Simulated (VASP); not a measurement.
The system is Co.

```
CELL_PARAMETERS angstrom
2.47152 0.00000 0.00000
-1.23576 2.14040 0.00000
0.00000 0.00000 4.02711
ATOMIC_POSITIONS crystal
Co 0.33333 0.66667 0.25000
Co 0.66667 0.33333 0.75000
```

Base run:

* Program: VASP 6.6.1
* Functional: r2SCAN
* Potentials or basis: VASP PAW PBE potentials, release 64 (Co)
* Cutoff: 520 eV
* k mesh: 15 × 15 × 8
* Occupations: gaussian, width 0.2 eV
* Spin: collinear spin, ferromagnetic start
* Starting moments: [1.891, 1.891] μB

Its results: pressure -1.1 GPa; net moment 3.43 μB per cell; site moments Co +1.78 μB.

Problem. The run is repeated on the same cell with these changes: occupations from gaussian, width 0.2 eV to gaussian, width 0.3 eV; further incar settings from ALGO = Normal; EDIFF = 1e-06; NBANDS = 20 to ALGO = Normal; EDIFF = 1e-07; NBANDS = 20. What comes out?

Solution. Pressure -0.7 GPa; net moment 3.45 μB per cell; site moments Co +1.79 μB.

Caveats: the PAW data sets were made with another functional, which shifts forces and pressure a little; so wide a smearing shifts energies and pressures (at least some runs).

Run times: of two timed runs behind this (r2SCAN single point; inputs of 2 atoms), the shorter took 3.4 min of wall time and the longer 4.2 min, on one MPI rank of Intel Xeon 8481C. Launch command: `mpirun -np 1 vasp_std > vasp.out`. The hosts were shared, so the times are rough.
